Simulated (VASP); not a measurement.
## LaB6: single point with PBE

LaB6:

```
La B
1.0
     4.15700    0.00000    0.00000
     0.00000    4.15700    0.00000
     0.00000    0.00000    4.15700
La B
1 6
Direct
  0.00000 0.00000 0.00000
  0.19750 0.50000 0.50000
  0.50000 0.19750 0.50000
  0.80250 0.50000 0.50000
  0.50000 0.80250 0.50000
  0.50000 0.50000 0.19750
  0.50000 0.50000 0.80250
```

- Program: VASP 6.6.1
- Task: single point
- Functional: PBE
- Potentials or basis: VASP PAW PBE potentials, release 64 (La, B)
- Cutoff: 500 eV
- k mesh: 7 × 7 × 7
- Occupations: gaussian, width 0.1 eV
- Spin: no spin polarisation
- Dipole correction: no
- Further INCAR settings: ALGO = Normal; EDIFF = 1e-06; NBANDS = 24

* Pressure: -0.6 GPa
* Largest force: 0.575 eV/Å
* Band gap on the k mesh: zero (an odd number of electrons rules out a gap without spin polarisation)

Forces on the atoms (eV/Å):
```
La   0.000  0.000  0.000
B    0.575  0.000  0.000
B    0.000  0.575  0.000
B   -0.575  0.000  0.000
B    0.000 -0.575  0.000
B    0.000  0.000  0.575
B    0.000  0.000 -0.575
```

Levels at points of the mesh, in eV from the Fermi level:
| k point | band 12 | band 13 | band 14 | band 15 | band 16 | band 17 |
| --- | --- | --- | --- | --- | --- | --- |
| (0.00, 0.00, 0.00) | -1.78 | -1.78 | -1.78 | 0.16 | 0.16 | 0.16 |

Wall time 52 s on 1 thread of Intel Xeon 8481C, with other jobs on the host, peak memory 0.19 GiB.

Caveat: spin-orbit coupling is left out, which moves the levels of the heavy elements; an odd number of electrons without spin polarisation forces a metal; a magnetic or distorted state may lie lower.
